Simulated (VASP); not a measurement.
# Be3Te2O (Cmc2_1) in VASP: single point with PBE

Aim: the single point of Be3Te2O with PBE.

Program: VASP 6.6.1. These are calculated values, not measurements. Logs are shortened: lines on timing, memory, paths and dates and some standing lists are left out, and cuts for length are marked.

## (1) The cell of the first run

Symmetry: Cmc2_1, No. 36, orthorhombic system. The conventional cell has a = 10.917 Å, b = 6.097 Å, c = 5.839 Å, α = 90.00°, β = 90.00°, γ = 90.00°. Within 2.2 Å of Be (site symmetry 1) lie 1 O at 1.66 Å. Be (site symmetry m) has 2 O at 1.74 to 1.94 Å within 2.3 Å. Within 4.0 Å of Te (site symmetry 1) lie 9 Be at 2.46 to 3.94 Å and 5 O at 3.32 to 3.74 Å and 7 Te at 3.46 to 3.66 Å. O (site symmetry m) has 4 Be at 1.66 to 1.94 Å within 2.2 Å.

## (2) Single point, PBE

INCAR reads:

```
PREC = Accurate
ENCUT = 600
EDIFF = 1E-6
ISMEAR = 0
SIGMA = 0.15
LREAL = False
LASPH = True
NELM = 120
ALGO = Normal
ISIF = 2
LWAVE = False
LCHARG = True
GGA = PE
LELF = True
LVHAR = True
NBANDS = 36
GGA_COMPAT = False
```

KPOINTS reads:

```
Automatic mesh
0
Gamma
  2 2 2
```

POSCAR reads:

```
Be3Te2O
1.0
    5.4582835935     -3.0485298458      0.0000000000
    5.4582835935      3.0485298458      0.0000000000
    0.0000000000      0.0000000000      5.8391419497
Be Te O
6 4 2
Direct
    0.8432974232      0.4043050186      0.9207578151
    0.5956949814      0.1567025768      0.9207578151
    0.0933721525      0.9066278475      0.8216950483
    0.4043050186      0.8432974232      0.4207578151
    0.1567025768      0.5956949814      0.4207578151
    0.9066278475      0.0933721525      0.3216950483
    0.1674423930      0.5158541987      0.0067127272
    0.5158541987      0.1674423930      0.5067127272
    0.4841458013      0.8325576070      0.0067127272
    0.8325576070      0.4841458013      0.5067127272
    0.8606273624      0.1393726376      0.9933638672
    0.1393726376      0.8606273624      0.4933638672
```

Potentials or basis: VASP PAW PBE potentials, release 64 (Be, Te, O).

Run with:

```console
$ cat potpaw_PBE.64/Be/POTCAR potpaw_PBE.64/Te/POTCAR potpaw_PBE.64/O/POTCAR > POTCAR
$ mpirun -np 1 vasp_std > vasp.out
```

OUTCAR:

```text
PREC = Accurate
   ENCUT = 600
   EDIFF = 1E-6
   ISMEAR = 0
   LREAL = False
   LASPH = True
   NELM = 120
   ISIF = 2
   GGA = PE

 ion  position               nearest neighbor table
   1  0.843  0.404  0.921-  11 1.66  10 2.46   9 2.48   7 2.52
   2  0.596  0.157  0.921-  11 1.66   8 2.46   7 2.48   9 2.52
   3  0.093  0.907  0.822-  11 1.74  12 1.94   7 2.48   9 2.48
   4  0.404  0.843  0.421-  12 1.66   9 2.46  10 2.48   8 2.52
   5  0.157  0.596  0.421-  12 1.66   7 2.46   8 2.48  10 2.52
   6  0.907  0.093  0.322-  12 1.74  11 1.94   8 2.48  10 2.48
   7  0.167  0.516  0.007-   5 2.46   2 2.48   3 2.48   1 2.52   9 3.46   8 3.61   8 3.61   9 3.65
                             9 3.65  10 3.66  10 3.66
   8  0.516  0.167  0.507-   2 2.46   5 2.48   6 2.48   4 2.52  10 3.46   7 3.61   7 3.61  10 3.65
                            10 3.65   9 3.66   9 3.66
   9  0.484  0.833  0.007-   4 2.46   1 2.48   3 2.48   2 2.52   7 3.46  10 3.61  10 3.61   7 3.65
                             7 3.65   8 3.66   8 3.66
  10  0.833  0.484  0.507-   1 2.46   4 2.48   6 2.48   5 2.52   8 3.46   9 3.61   9 3.61   8 3.65
                             8 3.65   7 3.66   7 3.66
  11  0.861  0.139  0.993-   1 1.66   2 1.66   3 1.74   6 1.94
  12  0.139  0.861  0.493-   4 1.66   5 1.66   6 1.74   3 1.94

  LATTYP: Found a base centered orthorhombic cell.
 ALAT       =     6.0970596916
 B/A-ratio  =     1.7904642138
 C/A-ratio  =     0.9576980127

  Lattice vectors:

 A1 = (  -5.4582835935,  -3.0485298458,   0.0000000000)
 A2 = (   5.4582835935,  -3.0485298458,   0.0000000000)
 A3 = (   0.0000000000,   0.0000000000,   5.8391419497)

Analysis of symmetry for initial positions (statically):
=====================================================================
 Subroutine PRICEL returns:
 Original cell was already a primitive cell.

 Routine SETGRP: Setting up the symmetry group for a
 base centered orthorhombic supercell.

 Subroutine GETGRP returns: Found  4 space group operations
 (whereof  2 operations were pure point group operations)
 out of a pool of  8 trial point group operations.

The static configuration has the point symmetry C_1h.
 The point group associated with its full space group is C_2v.

Analysis of symmetry for dynamics (positions and initial velocities):
=====================================================================
 Subroutine PRICEL returns:
 Original cell was already a primitive cell.

 Routine SETGRP: Setting up the symmetry group for a
 base centered orthorhombic supercell.

 Subroutine GETGRP returns: Found  4 space group operations
 (whereof  2 operations were pure point group operations)
 out of a pool of  8 trial point group operations.

The dynamic configuration has the point symmetry C_1h.
 The point group associated with its full space group is C_2v.

 Subroutine INISYM returns: Found  4 space group operations
 (whereof  2 operations are pure point group operations),
 and found     1 'primitive' translations

----------------------------------------------------------------------------------------

                                     Primitive cell

  volume of cell :     194.3236

  direct lattice vectors                    reciprocal lattice vectors
     5.458283594 -3.048529846  0.000000000     0.091603888 -0.164013484  0.000000000
     5.458283594  3.048529846  0.000000000     0.091603888  0.164013484  0.000000000
     0.000000000  0.000000000  5.839141950     0.000000000  0.000000000  0.171258039

  length of vectors
     6.251911228  6.251911228  5.839141950     0.187860840  0.187860840  0.171258039

  position of ions in fractional coordinates (direct lattice)
     0.843297423  0.404305019  0.920757815
     0.595694981  0.156702577  0.920757815
     0.093372153  0.906627847  0.821695048
     0.404305019  0.843297423  0.420757815
     0.156702577  0.595694981  0.420757815
     0.906627847  0.093372153  0.321695048
     0.167442393  0.515854199  0.006712727
     0.515854199  0.167442393  0.506712727
     0.484145801  0.832557607  0.006712727
     0.832557607  0.484145801  0.506712727
     0.860627362  0.139372638  0.993363867
     0.139372638  0.860627362  0.493363867

  ion indices of the primitive-cell ions
   primitive index   ion index
                 1           1
                 2           2
                 3           3
                 4           4
                 5           5
                 6           6
                 7           7
                 8           8
                 9           9
                10          10
                11          11
                12          12

----------------------------------------------------------------------------------------

 KPOINTS: Automatic mesh

Automatic generation of k-mesh.
 Grid dimensions read from file:
 generate k-points for:    2    2    2

 Generating k-lattice:

  Cartesian coordinates                     Fractional coordinates (reciprocal lattice)
     0.045801944 -0.082006742  0.000000000     0.500000000  0.000000000  0.000000000
     0.045801944  0.082006742  0.000000000     0.000000000  0.500000000  0.000000000
     0.000000000  0.000000000  0.085629020     0.000000000  0.000000000  0.500000000

  Length of vectors
     0.093930420  0.093930420  0.085629020

  Shift w.r.t. Gamma in fractional coordinates (k-lattice)
     0.000000000  0.000000000  0.000000000

 Subroutine IBZKPT returns following result:
 ===========================================

 Found      6 irreducible k-points:

 Following reciprocal coordinates:
            Coordinates               Weight
  0.000000  0.000000  0.000000      1.000000
  0.500000  0.000000  0.000000      2.000000
  0.500000  0.500000  0.000000      1.000000
  0.000000  0.000000  0.500000      1.000000
  0.500000  0.000000  0.500000      2.000000
  0.500000  0.500000  0.500000      1.000000
   k-points           NKPTS =      6   k-points in BZ     NKDIM =      6   number of bands    NBANDS=     36
   number of dos      NEDOS =    301   number of ions     NIONS =     12
   total plane-waves  NPLWV = 120000
   dimension x,y,z NGX =    50 NGY =   50 NGZ =   48
   dimension x,y,z NGXF=   100 NGYF=  100 NGZF=   96
   ions per type =               6   4   2
   NGX,Y,Z   is equivalent  to a cutoff of  13.30, 13.30, 13.67 a.u.
   NGXF,Y,Z  is equivalent  to a cutoff of  26.59, 26.59, 27.33 a.u.
 SYSTEM =  unknown system
   PREC   = accura    normal or accurate (medium, high low for compatibility)
   ISTART =      0    job   : 0-new  1-cont  2-samecut
   ICHARG =      2    charge: 1-file 2-atom 10-const
   ISPIN  =      1    spin polarized calculation?
   LNONCOLLINEAR =      F non collinear calculations
   LSORBIT =      F    spin-orbit coupling
   LASPH  =      T    aspherical Exc in radial PAW
   ENCUT  =  600.0 eV  44.10 Ry    6.64 a.u.  12.49 12.49 11.66*2*pi/ulx,y,z
   NELM   =    120;   NELMIN=  2; NELMDL= -5     # of ELM steps
   EDIFF  = 0.1E-05   stopping-criterion for ELM
   LREAL  =      F    real-space projection
   EDIFFG = 0.1E-04   stopping-criterion for IOM
   NSW    =      0    number of steps for IOM
   IBRION =     -1    ionic relax: 0-MD 1-quasi-New 2-CG
   NFREE  =      0    steps in history (QN), initial steepest desc. (CG)
   ISIF   =      2    stress and relaxation
   ISYM   =      2    0-nonsym 1-usesym 2-fastsym
   POTIM  = 0.5000    time-step for ionic-motion
   TEBEG  =    0.0;   TEEND  =   0.0 temperature during run
   PSTRESS=    0.0 pullay stress
   NELECT =      48.0000    total number of electrons
   NUPDOWN=      -1.0000    fix difference up-down
   EMIN   =  10.00;   EMAX   =-10.00  energy-range for DOS
   EFERMI =   0.00;   METHOD = LEGACY
   ISMEAR =     0;   SIGMA  =   0.15  broadening in eV -4-tet -1-fermi 0-gaus
   EFERMI_NEDOS =   21; number of points for ismear=-14 and -15
   IALGO  =     38    algorithm
   IMIX   =      4    mixing-type and parameters
     AMIX     =   0.40;   BMIX     =  1.00
     AMIX_MAG =   1.60;   BMIX_MAG =  1.00
  volume/ion in A,a.u.               =      16.19       109.28
  Fermi-wavevector in a.u.,A,eV,Ry     =   1.027180  1.941089 14.355501  1.055100
  Thomas-Fermi vector in A             =   2.161112
   LORBIT       =      0    0 simple, 1 ext, 2 COOP (PROOUT), +10 PAW based schemes
   GGA     = PE    functional components
   LHFCALC =     F    Hartree Fock is set to
   AEXX    =    0.0000 exact exchange contribution
   IVDW    =     0    specifies the selected vdW correction
   LEPSILON=     F    determine dielectric tensor
   LRPA    =     F    only Hartree local field effects (RPA)
 non-spin polarized calculation
 Gauss-broadening in eV      SIGMA  =   0.15
  energy-cutoff  :      600.00
  volume of cell :      194.32
 maximum number of plane-waves:      6540
 NGX is ok and might be reduce to    50

 number of electron      48.0000004 magnetization

 Free energy of the ion-electron system (eV)
  ---------------------------------------------------
  ext. energy  EPLUGINS =         0.00000000
  ---------------------------------------------------
  free energy    TOTEN  =       -55.17700784 eV

  energy without entropy =      -55.17700784  energy(sigma->0) =      -55.17700784

 E-fermi :   6.9736     XC(G=0):  -9.7578

 val. band max:        6.2547837366   @ k =   0.0000   0.0000   0.5000
 cond. band min:       7.8784944155   @ k =   0.5000   0.5000   0.0000
 fundamental gap:      1.6237106789
 Fermi energy:         6.9736370999

 k-point     1 :       0.0000    0.0000    0.0000
  band No.  band energies     occupation
      1     -14.0181      2.00000
      2     -13.9106      2.00000
      3      -6.2985      2.00000
      4      -4.6221      2.00000
      5      -4.0954      2.00000
      6      -3.9627      2.00000
[... 28 lines left out ...]
     35      12.7292      0.00000
     36      12.8372      0.00000
[... 164 lines left out ...]
      6      -4.8061      2.00000
[... 28 lines left out ...]
     35      11.9193      0.00000
     36      11.9195      0.00000

------------------------ aborting loop because EDIFF is reached ----------------------------------------

  FORCE on cell =-STRESS in cart. coord.  units (eV):
  Direction    XX          YY          ZZ          XY          YZ          ZX
  --------------------------------------------------------------------------------------
  -------------------------------------------------------------------------------------
  Total        0.2201378      0.1483513      0.4490343      0.0000000      0.0000000      0.0000000
  in kB        1.8150124      1.2231402      3.7022399      0.0000000      0.0000000      0.0000000
  external PRESSURE =       2.2467975 kB  Pullay stress =       0.0000000 kB

 VOLUME and BASIS-vectors are now :
 -----------------------------------------------------------------------------
  energy-cutoff  :      600.00
  volume of cell :      194.32
      direct lattice vectors                 reciprocal lattice vectors
     5.458283594 -3.048529846  0.000000000     0.091603888 -0.164013484  0.000000000
     5.458283594  3.048529846  0.000000000     0.091603888  0.164013484  0.000000000
     0.000000000  0.000000000  5.839141950     0.000000000  0.000000000  0.171258039

 POSITION                                       TOTAL-FORCE (eV/Angst)
 -----------------------------------------------------------------------------------
      6.80977     -1.33828      5.37644         0.015506      0.001920      0.005518
      4.10680     -1.33828      5.37644        -0.015506      0.001920      0.005518
      5.45828      2.47923      4.79799         0.000000      0.004916     -0.009453
      6.80977      1.33828      2.45686         0.015506     -0.001920      0.005518
      4.10680      1.33828      2.45686        -0.015506     -0.001920      0.005518
      5.45828     -2.47923      1.87842         0.000000     -0.004916     -0.009453
      3.72963      1.06214      0.03920        -0.010105     -0.010402     -0.005333
      3.72963     -1.06214      2.95877        -0.010105      0.010402     -0.005333
      7.18694      1.06214      0.03920         0.010105     -0.010402     -0.005333
      7.18694     -1.06214      2.95877         0.010105      0.010402     -0.005333
      5.45828     -2.19877      5.80039         0.000000     -0.001632      0.009082
      5.45828      2.19877      2.88082         0.000000      0.001632      0.009082
 -----------------------------------------------------------------------------------
    total drift:                                0.000000     -0.000000      0.000684

  FREE ENERGIE OF THE ION-ELECTRON SYSTEM (eV)
  ---------------------------------------------------
  free  energy   TOTEN  =       -55.1770078417 eV

  energy  without entropy=      -55.1770078417  energy(sigma->0) =      -55.17700784
```

Wall time 1.9 min (1 thread of Intel Xeon 8481C, shared host); peak memory 0.35 GiB.

What came out:

```yaml
Free_energy: -55.1770 eV
Pressure: 0.2 GPa
Largest_force: 0.017 eV/Å
Band_gap_on_the_k_mesh: 1.62 eV (least direct gap 1.78 eV)
```

Forces on the atoms (eV/Å):
```
Be   0.016  0.002  0.006
Be  -0.016  0.002  0.006
Be   0.000  0.005 -0.009
Be   0.016 -0.002  0.006
Be  -0.016 -0.002  0.006
Be   0.000 -0.005 -0.009
Te  -0.010 -0.010 -0.005
Te  -0.010  0.010 -0.005
Te   0.010 -0.010 -0.005
Te   0.010  0.010 -0.005
O    0.000 -0.002  0.009
O    0.000  0.002  0.009
```

Caveat: the k points lie up to 0.59 Å⁻¹ apart; spin-orbit coupling is left out, which moves the levels of the heavy elements. A k mesh can miss the band edges.
